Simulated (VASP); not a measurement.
# Ag (Fm-3m) in VASP: single point with PBEsol+D3(BJ)

Aim: the single point of Ag with PBEsol+D3(BJ).

Program: VASP 6.6.1. These are calculated values, not measurements. Logs are shortened: lines on timing, memory, paths and dates and some standing lists are left out, and cuts for length are marked.

### 1 The cell of the first run

It takes space group Fm-3m (No. 225, cubic). The conventional cell has a = 4.073 Å, b = 4.073 Å, c = 4.073 Å, α = 90.00°, β = 90.00°, γ = 90.00°. Ag (site symmetry m-3m) has 12 Ag at 2.88 Å within 3.8 Å.

### 2 Single point, PBEsol+D3(BJ)

INCAR

```
SYSTEM = Ag
PREC = Accurate
ENCUT = 500
EDIFF = 1E-6
ISMEAR = -5
SIGMA = 0.1
LREAL = .False.
LASPH = .True.
NELM = 120
ALGO = Normal
ISIF = 2
LWAVE = .False.
LCHARG = .False.
GGA = PS
IVDW = 12
NBANDS = 12
GGA_COMPAT = .False.
```

KPOINTS

```
regular mesh
0
Gamma
  18 18 18
  0 0 0
```

POSCAR

```
Ag
1.0
    0.0000000000      2.0365181686      2.0365181686
    2.0365181686      0.0000000000      2.0365181686
    2.0365181686      2.0365181686      0.0000000000
Ag
1
Direct
    0.0000000000      0.0000000000      0.0000000000
```

Potentials or basis: VASP PAW PBE potentials, release 64 (Ag).

Command:

```
> cat potpaw_PBE.64/Ag/POTCAR > POTCAR
> mpirun -np 1 vasp_std > vasp.out
```

OUTCAR:

```text
SYSTEM = Ag
   PREC = Accurate
   ENCUT = 500
   EDIFF = 1E-6
   ISMEAR = -5
   LREAL = .False.
   LASPH = .True.
   NELM = 120
   ISIF = 2
   GGA = PS
   IVDW = 12
 IVDW          = 12

 ion  position               nearest neighbor table
   1  0.000  0.000  0.000-

  LATTYP: Found a face centered cubic cell.
 ALAT       =     4.0730363372

  Lattice vectors:

 A1 = (   0.0000000000,   2.0365181686,   2.0365181686)
 A2 = (   2.0365181686,   0.0000000000,   2.0365181686)
 A3 = (   2.0365181686,   2.0365181686,   0.0000000000)

Analysis of symmetry for initial positions (statically):
=====================================================================
 Subroutine PRICEL returns:
 Original cell was already a primitive cell.

 Routine SETGRP: Setting up the symmetry group for a
 face centered cubic supercell.

 Subroutine GETGRP returns: Found 48 space group operations
 (whereof 48 operations were pure point group operations)
 out of a pool of 48 trial point group operations.

The static configuration has the point symmetry O_h .

Analysis of symmetry for dynamics (positions and initial velocities):
=====================================================================
 Subroutine PRICEL returns:
 Original cell was already a primitive cell.

 Routine SETGRP: Setting up the symmetry group for a
 face centered cubic supercell.

 Subroutine GETGRP returns: Found 48 space group operations
 (whereof 48 operations were pure point group operations)
 out of a pool of 48 trial point group operations.

The dynamic configuration has the point symmetry O_h .

 Subroutine INISYM returns: Found 48 space group operations
 (whereof 48 operations are pure point group operations),
 and found     1 'primitive' translations

----------------------------------------------------------------------------------------

                                     Primitive cell

  volume of cell :      16.8925

  direct lattice vectors                    reciprocal lattice vectors
     0.000000000  2.036518169  2.036518169    -0.245517083  0.245517083  0.245517083
     2.036518169  0.000000000  2.036518169     0.245517083 -0.245517083  0.245517083
     2.036518169  2.036518169  0.000000000     0.245517083  0.245517083 -0.245517083

  length of vectors
     2.880071614  2.880071614  2.880071614     0.425248062  0.425248062  0.425248062

  position of ions in fractional coordinates (direct lattice)
     0.000000000  0.000000000  0.000000000

  ion indices of the primitive-cell ions
   primitive index   ion index
[... 84 lines left out ...]
   TEBEG  =    0.0;   TEEND  =   0.0 temperature during run
   PSTRESS=    0.0 pullay stress
   NELECT =      11.0000    total number of electrons
   NUPDOWN=      -1.0000    fix difference up-down
   EMIN   =  10.00;   EMAX   =-10.00  energy-range for DOS
   EFERMI =   0.00;   METHOD = LEGACY
   ISMEAR =    -5;   SIGMA  =   0.10  broadening in eV -4-tet -1-fermi 0-gaus
   EFERMI_NEDOS =   21; number of points for ismear=-14 and -15
   IALGO  =     38    algorithm
   IMIX   =      4    mixing-type and parameters
     AMIX     =   0.40;   BMIX     =  1.00
     AMIX_MAG =   1.60;   BMIX_MAG =  1.00
  volume/ion in A,a.u.               =      16.89       114.00
  Fermi-wavevector in a.u.,A,eV,Ry     =   1.418973  2.681470 27.395115  2.013484
  Thomas-Fermi vector in A             =   2.540042
   LORBIT       =      0    0 simple, 1 ext, 2 COOP (PROOUT), +10 PAW based schemes
   GGA     = PS    functional components
   LHFCALC =     F    Hartree Fock is set to
   AEXX    =    0.0000 exact exchange contribution
   IVDW    =    12    specifies the selected vdW correction
   LEPSILON=     F    determine dielectric tensor
   LRPA    =     F    only Hartree local field effects (RPA)
 non-spin polarized calculation
 Fermi weights with tetrahedron method with Bloechl corrections
  energy-cutoff  :      500.00
  volume of cell :       16.89
 maximum number of plane-waves:       444
 NGX is ok and might be reduce to    24

 number of electron      10.9999999 magnetization

 Free energy of the ion-electron system (eV)
  ---------------------------------------------------
  ext. energy  EPLUGINS =         0.00000000
  ---------------------------------------------------
  free energy    TOTEN  =        -3.30821653 eV

  energy without entropy =       -3.30821653  energy(sigma->0) =       -3.30821653

 E-fermi :   8.3916     XC(G=0): -12.4680

 val. band max:        8.2678760684   @ k =   0.5000   0.1667   0.0556
 cond. band min:       8.4483151096   @ k =   0.5000   0.3333   0.1111
 fundamental gap:      0.1804390412
 Fermi energy:         8.3916180392

 k-point     1 :       0.0000    0.0000    0.0000
  band No.  band energies     occupation
      1       0.4617      2.00000
      2       3.5558      2.00000
      3       3.5558      2.00000
      4       3.5558      2.00000
      5       4.6198      2.00000
      6       4.6198      2.00000
      7      24.3665      0.00000
      8      27.9942      0.00000
      9      27.9942      0.00000
     10      27.9942      0.00000
     11      32.8375      0.00000
     12      34.0229      0.00000
[... 331 lines left out ...]
 k-point    24 :      -0.2222    0.0556    0.0000
  band No.  band energies     occupation
      1       1.9074      2.00000
      2       3.5445      2.00000
      3       3.8067      2.00000
      4       3.8179      2.00000
      5       4.5685      2.00000
      6       4.9392      2.00000
      7      19.9595      0.00000
      8      24.6152      0.00000
      9      27.0462      0.00000
     10      29.6458      0.00000
     11      30.1744      0.00000
     12      31.1898      0.00000

 [... further k-points ...]

------------------------ aborting loop because EDIFF is reached ----------------------------------------

 Edisp (eV)   -0.55047

 E8    (eV) :    -0.3652

  FORCE on cell =-STRESS in cart. coord.  units (eV):
  Direction    XX          YY          ZZ          XY          YZ          ZX
  --------------------------------------------------------------------------------------
  -------------------------------------------------------------------------------------
  Total      -0.75579    -0.75579    -0.75579    -0.00000     0.00000    -0.00000
  in kB     -71.68350   -71.68350   -71.68350    -0.00000     0.00000    -0.00000
  external pressure =      -71.68 kB  Pullay stress =        0.00 kB

 VOLUME and BASIS-vectors are now :
 -----------------------------------------------------------------------------
  energy-cutoff  :      500.00
  volume of cell :       16.89
      direct lattice vectors                 reciprocal lattice vectors
     0.000000000  2.036518169  2.036518169    -0.245517083  0.245517083  0.245517083
     2.036518169  0.000000000  2.036518169     0.245517083 -0.245517083  0.245517083
     2.036518169  2.036518169  0.000000000     0.245517083  0.245517083 -0.245517083

 POSITION                                       TOTAL-FORCE (eV/Angst)
 -----------------------------------------------------------------------------------
      0.00000      0.00000      0.00000         0.000000      0.000000      0.000000
 -----------------------------------------------------------------------------------
    total drift:                               -0.000000      0.000000      0.000000

  FREE ENERGIE OF THE ION-ELECTRON SYSTEM (eV)
  ---------------------------------------------------
  free  energy   TOTEN  =        -3.8586821005 eV

  energy  without entropy=       -3.8586821005  energy(sigma->0) =       -3.85868210
```

stdout:

```text
POSCAR found type information on POSCAR Ag
 POSCAR found :  1 types and       1 ions
 scaLAPACK will be used
 -----------------------------------------------------------------------------
|                                                                             |
[... 23 lines left out ...]
|     occupations, so forces and stress will be inaccurate. We suggest        |
|     using a different smearing scheme ISMEAR = 1 or 2 for metals in         |
|     relaxations.                                                            |
|                                                                             |
 -----------------------------------------------------------------------------
```

It took 57 s on 1 thread of Intel Xeon 8259CL, shared host; peak memory 0.17 GiB.

Results:

| Quantity | Value |
| --- | --- |
| Free energy | -3.8587 eV |
| Pressure | -7.2 GPa |
| Band gap on the k mesh | zero (an odd number of electrons rules out a gap without spin polarisation) |
| Dispersion energy per atom | -0.550 eV |

Caveat: the cell stands under tension; the PAW data sets were made with another functional, which shifts forces and pressure a little; tetrahedron occupations give inexact forces and stress in metals.

The gap in the log of VASP goes by the Fermi energy; the results here count the filled bands.